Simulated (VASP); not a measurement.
# P in VASP: further runs

P is run at these levels: PBE+D3(BJ); tasks: single point.

Everything below comes from runs of VASP 6.6.1. Logs are shortened: lines on timing, memory, paths and dates and some standing lists are left out, and cuts for length are marked.

**1. The cell of the first run**

The cell holds a slab with vacuum, 8 atoms: a = 3.296 Å, b = 4.439 Å, c = 21.746 Å, α = 90.00°, β = 90.00°, γ = 90.00°.

**2. Single point, PBE+D3(BJ) (layers slid over each other)**

The input, INCAR:

```
SYSTEM = P
ALGO = Normal
DIPOL = 0.5 0.5 0.390
EDIFF = 1E-6
ENCUT = 520
GGA = PE
IDIPOL = 3
ISIF = 2
ISMEAR = 0
IVDW = 12
LASPH = .TRUE.
LCHARG = .TRUE.
LDIPOL = .TRUE.
LELF = .TRUE.
LREAL = .FALSE.
LVACPOTAV = .TRUE.
LVHAR = .TRUE.
LWAVE = .FALSE.
NBANDS = 30
NELM = 100
PREC = Accurate
SIGMA = 0.05
```

The input, KPOINTS:

```
k-points
0
G
  8 6 1
  0 0 0
```

The input, POSCAR:

```
P
1.0
    3.2961869629      0.0000000000      0.0000000000
    0.0000000000      4.4391557027      0.0000000000
    0.0000000000      0.0000000000     21.7461973615
P
8
Direct
    0.5000000000      0.9174951453      0.2069327306
    0.0000000000      0.5825048547      0.2069327306
    0.5000000000      0.0825048547      0.3045635322
    0.0000000000      0.4174951453      0.3045635322
    0.6250000000      0.4575048547      0.4751680723
    1.1250000000      0.7924951453      0.4751680723
    0.6250000000      1.2924951453      0.5727988740
    1.1250000000      0.9575048547      0.5727988740
```

Potentials or basis: VASP PAW PBE potentials, release 64 (P).

The run is started by

```bash
> cat potpaw_PBE.64/P/POTCAR > POTCAR
> mpirun -np 1 vasp_std > vasp.out
```

OUTCAR:

```text
SYSTEM = P
   EDIFF = 1E-6
   ENCUT = 520
   GGA = PE
   ISIF = 2
   ISMEAR = 0
   IVDW = 12
   LASPH = .TRUE.
   LREAL = .FALSE.
   NELM = 100
   PREC = Accurate
 IVDW          = 12

 ion  position               nearest neighbor table
   1  0.500  0.917  0.207-   2 2.22   2 2.22   3 2.25
   2  0.000  0.583  0.207-   1 2.22   1 2.22   4 2.25
   3  0.500  0.083  0.305-   4 2.22   4 2.22   1 2.25
   4  0.000  0.417  0.305-   3 2.22   3 2.22   2 2.25
   5  0.625  0.458  0.475-   6 2.22   6 2.22   7 2.25
   6  0.125  0.792  0.475-   5 2.22   5 2.22   8 2.25
   7  0.625  0.292  0.573-   8 2.22   8 2.22   5 2.25
   8  0.125  0.958  0.573-   7 2.22   7 2.22   6 2.25

  LATTYP: Found a simple orthorhombic cell.
 ALAT       =     3.2961869629
 B/A-ratio  =     1.3467548269
 C/A-ratio  =     6.5973798229

  Lattice vectors:

 A1 = (   3.2961869629,   0.0000000000,   0.0000000000)
 A2 = (   0.0000000000,   4.4391557027,   0.0000000000)
 A3 = (   0.0000000000,   0.0000000000,  21.7461973615)

Analysis of symmetry for initial positions (statically):
=====================================================================
 Subroutine PRICEL returns:
 Original cell was already a primitive cell.

 Routine SETGRP: Setting up the symmetry group for a
 simple orthorhombic supercell.

 Subroutine GETGRP returns: Found  2 space group operations
 (whereof  1 operations were pure point group operations)
 out of a pool of  8 trial point group operations.

The static configuration has the point symmetry C_1 .
 The point group associated with its full space group is S_2 .

Analysis of symmetry for dynamics (positions and initial velocities):
=====================================================================
 Subroutine PRICEL returns:
 Original cell was already a primitive cell.

 Routine SETGRP: Setting up the symmetry group for a
 simple orthorhombic supercell.

 Subroutine GETGRP returns: Found  2 space group operations
 (whereof  1 operations were pure point group operations)
 out of a pool of  8 trial point group operations.

The dynamic configuration has the point symmetry C_1 .
 The point group associated with its full space group is S_2 .

 Subroutine INISYM returns: Found  2 space group operations
 (whereof  1 operations are pure point group operations),
 and found     1 'primitive' translations

----------------------------------------------------------------------------------------

                                     Primitive cell

  volume of cell :     318.1966

  direct lattice vectors                    reciprocal lattice vectors
     3.296186963  0.000000000  0.000000000     0.303380849  0.000000000  0.000000000
     0.000000000  4.439155703  0.000000000     0.000000000  0.225268062  0.000000000
     0.000000000  0.000000000 21.746197361     0.000000000  0.000000000  0.045985051

  length of vectors
     3.296186963  4.439155703 21.746197361     0.303380849  0.225268062  0.045985051

  position of ions in fractional coordinates (direct lattice)
     0.500000000  0.917495145  0.206932731
     0.000000000  0.582504855  0.206932731
     0.500000000  0.082504855  0.304563532
     0.000000000  0.417495145  0.304563532
     0.625000000  0.457504855  0.475168072
     0.125000000  0.792495145  0.475168072
     0.625000000  0.292495145  0.572798874
     0.125000000  0.957504855  0.572798874

  ion indices of the primitive-cell ions
   primitive index   ion index
                 1           1
                 2           2
                 3           3
                 4           4
                 5           5
                 6           6
                 7           7
                 8           8

----------------------------------------------------------------------------------------

 KPOINTS: k-points

Automatic generation of k-mesh.
 Grid dimensions read from file:
 generate k-points for:    8    6    1

 Generating k-lattice:

  Cartesian coordinates                     Fractional coordinates (reciprocal lattice)
     0.037922606  0.000000000  0.000000000     0.125000000  0.000000000  0.000000000
     0.000000000  0.037544677  0.000000000     0.000000000  0.166666667  0.000000000
     0.000000000  0.000000000  0.045985051     0.000000000  0.000000000  1.000000000

  Length of vectors
     0.037922606  0.037544677  0.045985051

  Shift w.r.t. Gamma in fractional coordinates (k-lattice)
     0.000000000  0.000000000  0.000000000

 Subroutine IBZKPT returns following result:
 ===========================================

 Found     26 irreducible k-points:

 Following reciprocal coordinates:
            Coordinates               Weight
  0.000000  0.000000  0.000000      1.000000
  0.125000  0.000000  0.000000      2.000000
  0.250000  0.000000  0.000000      2.000000
  0.375000  0.000000  0.000000      2.000000
  0.500000  0.000000  0.000000      1.000000
  0.000000  0.166667  0.000000      2.000000
[... 16 lines left out ...]
  0.125000  0.500000  0.000000      2.000000
  0.250000  0.500000  0.000000      2.000000
 [... further k-points ...]
   k-points           NKPTS =     26   k-points in BZ     NKDIM =     26   number of bands    NBANDS=     30
   number of dos      NEDOS =    301   number of ions     NIONS =      8
   total plane-waves  NPLWV = 163296
   dimension x,y,z NGX =    28 NGY =   36 NGZ =  162
   dimension x,y,z NGXF=    56 NGYF=   72 NGZF=  324
   ions per type =               8
   NGX,Y,Z   is equivalent  to a cutoff of  14.12, 13.48, 12.38 a.u.
   NGXF,Y,Z  is equivalent  to a cutoff of  28.24, 26.96, 24.77 a.u.
 SYSTEM =  P
   PREC   = accura    normal or accurate (medium, high low for compatibility)
   ISTART =      0    job   : 0-new  1-cont  2-samecut
   ICHARG =      2    charge: 1-file 2-atom 10-const
   ISPIN  =      1    spin polarized calculation?
   LNONCOLLINEAR =      F non collinear calculations
   LSORBIT =      F    spin-orbit coupling
   LASPH  =      T    aspherical Exc in radial PAW
   ENCUT  =  520.0 eV  38.22 Ry    6.18 a.u.   6.13  8.25 40.43*2*pi/ulx,y,z
   NELM   =    100;   NELMIN=  2; NELMDL= -5     # of ELM steps
   EDIFF  = 0.1E-05   stopping-criterion for ELM
   LREAL  =      F    real-space projection
   EDIFFG = 0.1E-04   stopping-criterion for IOM
   NSW    =      0    number of steps for IOM
   IBRION =     -1    ionic relax: 0-MD 1-quasi-New 2-CG
   NFREE  =      0    steps in history (QN), initial steepest desc. (CG)
   ISIF   =      2    stress and relaxation
   ISYM   =      2    0-nonsym 1-usesym 2-fastsym
   POTIM  = 0.5000    time-step for ionic-motion
   TEBEG  =    0.0;   TEEND  =   0.0 temperature during run
   PSTRESS=    0.0 pullay stress
   NELECT =      40.0000    total number of electrons
   NUPDOWN=      -1.0000    fix difference up-down
   EMIN   =  10.00;   EMAX   =-10.00  energy-range for DOS
   EFERMI =   0.00;   METHOD = LEGACY
   ISMEAR =     0;   SIGMA  =   0.05  broadening in eV -4-tet -1-fermi 0-gaus
   EFERMI_NEDOS =   21; number of points for ismear=-14 and -15
   IALGO  =     38    algorithm
   IMIX   =      4    mixing-type and parameters
     AMIX     =   0.40;   BMIX     =  1.00
     AMIX_MAG =   1.60;   BMIX_MAG =  1.00
  volume/ion in A,a.u.               =      39.77       268.41
  Fermi-wavevector in a.u.,A,eV,Ry     =   0.820093  1.549751  9.150627  0.672552
  Thomas-Fermi vector in A             =   1.931014
   LORBIT       =      0    0 simple, 1 ext, 2 COOP (PROOUT), +10 PAW based schemes
   GGA     = PE    functional components
   LHFCALC =     F    Hartree Fock is set to
   AEXX    =    0.0000 exact exchange contribution
   IVDW    =    12    specifies the selected vdW correction
   LEPSILON=     F    determine dielectric tensor
   LRPA    =     F    only Hartree local field effects (RPA)
 non-spin polarized calculation
 Gauss-broadening in eV      SIGMA  =   0.05
  energy-cutoff  :      520.00
  volume of cell :      318.20
 maximum number of plane-waves:      8606
 NGX is ok and might be reduce to    28

 dipolmoment           0.000000      0.000000      0.000019 electrons x Angstroem

 number of electron      39.9999998 magnetization

 dipolmoment           0.000000      0.000000     -0.000001 electrons x Angstroem

 Free energy of the ion-electron system (eV)
  ---------------------------------------------------
  ext. energy  EPLUGINS =         0.00000000
  ---------------------------------------------------
  free energy    TOTEN  =       -42.93308461 eV

  energy without entropy =      -42.93308461  energy(sigma->0) =      -42.93308461

 E-fermi :   0.6918     XC(G=0):  -5.3105

 val. band max:        0.4336943488   @ k =   0.0000   0.0000   0.0000
 cond. band min:       0.9172056973   @ k =   0.0000   0.0000   0.0000
 fundamental gap:      0.4835113485
 Fermi energy:         0.6918004608

 k-point     1 :       0.0000    0.0000    0.0000
  band No.  band energies     occupation
      1     -14.8369      2.00000
      2     -14.8005      2.00000
      3     -12.2568      2.00000
      4     -12.1581      2.00000
      5      -8.7000      2.00000
      6      -8.6858      2.00000
[... 22 lines left out ...]
     29       4.6961      0.00000
     30       4.7490      0.00000

 k-point     2 :       0.1250    0.0000    0.0000
  band No.  band energies     occupation
      1     -14.6498      2.00000
      2     -14.6137      2.00000
      3     -12.0621      2.00000
      4     -11.9637      2.00000
      5      -8.8174      2.00000
      6      -8.8066      2.00000
[... 22 lines left out ...]
     29       4.8938      0.00000
     30       4.9435      0.00000

 k-point     3 :       0.2500    0.0000    0.0000
  band No.  band energies     occupation
      1     -14.0944      2.00000
      2     -14.0592      2.00000
      3     -11.4808      2.00000
      4     -11.3834      2.00000
      5      -9.4099      2.00000
      6      -9.3985      2.00000
[... 682 lines left out ...]
     29       4.3951      0.00000
     30       4.4433      0.00000

 k-point    24 :       0.2500    0.5000    0.0000
  band No.  band energies     occupation
      1     -12.9149      2.00000
      2     -12.8878      2.00000
      3     -12.8818      2.00000
      4     -12.8720      2.00000
      5      -8.1914      2.00000
      6      -8.1795      2.00000
[... 22 lines left out ...]
     29       5.7988      0.00000
     30       5.8506      0.00000

 [... further k-points ...]

------------------------ aborting loop because EDIFF is reached ----------------------------------------

 Edisp (eV)   -2.28196

 E8    (eV) :    -0.8932

  FORCE on cell =-STRESS in cart. coord.  units (eV):
  Direction    XX          YY          ZZ          XY          YZ          ZX
  --------------------------------------------------------------------------------------
  -------------------------------------------------------------------------------------
  Total      -0.59631    -0.69270    -1.31305     0.01315    -0.02847    -0.06083
  in kB      -3.00251    -3.48788    -6.61146     0.06622    -0.14334    -0.30630
  external pressure =       -4.37 kB  Pullay stress =        0.00 kB

 VOLUME and BASIS-vectors are now :
 -----------------------------------------------------------------------------
  energy-cutoff  :      520.00
  volume of cell :      318.20
      direct lattice vectors                 reciprocal lattice vectors
     3.296186963  0.000000000  0.000000000     0.303380849  0.000000000  0.000000000
     0.000000000  4.439155703  0.000000000     0.000000000  0.225268062  0.000000000
     0.000000000  0.000000000 21.746197361     0.000000000  0.000000000  0.045985051

 POSITION                                       TOTAL-FORCE (eV/Angst)
 -----------------------------------------------------------------------------------
      1.64809      4.07290      4.50000         0.001703     -0.024988      0.034514
      0.00000      2.58583      4.50000         0.004079      0.038952      0.055865
      1.64809      0.36625      6.62310         0.003594     -0.000795      0.076510
      0.00000      1.85333      6.62310         0.000523     -0.021564      0.069596
      2.06012      2.03094     10.33310        -0.000523      0.021564     -0.069596
      0.41202      3.51801     10.33310        -0.003594      0.000795     -0.076510
      2.06012      1.29843     12.45620        -0.004079     -0.038952     -0.055865
      0.41202      4.25051     12.45620        -0.001703      0.024988     -0.034514
 -----------------------------------------------------------------------------------
    total drift:                                0.000000      0.000000      0.000016

  FREE ENERGIE OF THE ION-ELECTRON SYSTEM (eV)
  ---------------------------------------------------
  free  energy   TOTEN  =       -45.2150461731 eV

  energy  without entropy=      -45.2150461731  energy(sigma->0) =      -45.21504617

 vacuum level on the upper side and lower side of the slab         5.253         5.253
```

It took 3.9 min on 1 thread of Intel Xeon 8481C, shared host; peak memory 0.46 GiB.

Results:

```
Free energy                : -45.2150 eV
Largest force              : 0.077 eV/Å
Band gap on the k mesh     : 0.48 eV
Dispersion energy per atom : -0.285 eV
```

Forces on the atoms (eV/Å):
```
P    0.002 -0.025  0.035
P    0.004  0.039  0.056
P    0.004 -0.001  0.077
P    0.001 -0.022  0.070
P   -0.001  0.022 -0.070
P   -0.004  0.001 -0.077
P   -0.004 -0.039 -0.056
P   -0.002  0.025 -0.035
```

Caveat: the cell differs from its parent crystal (layers slid over each other).

[end of part 1 of 2]
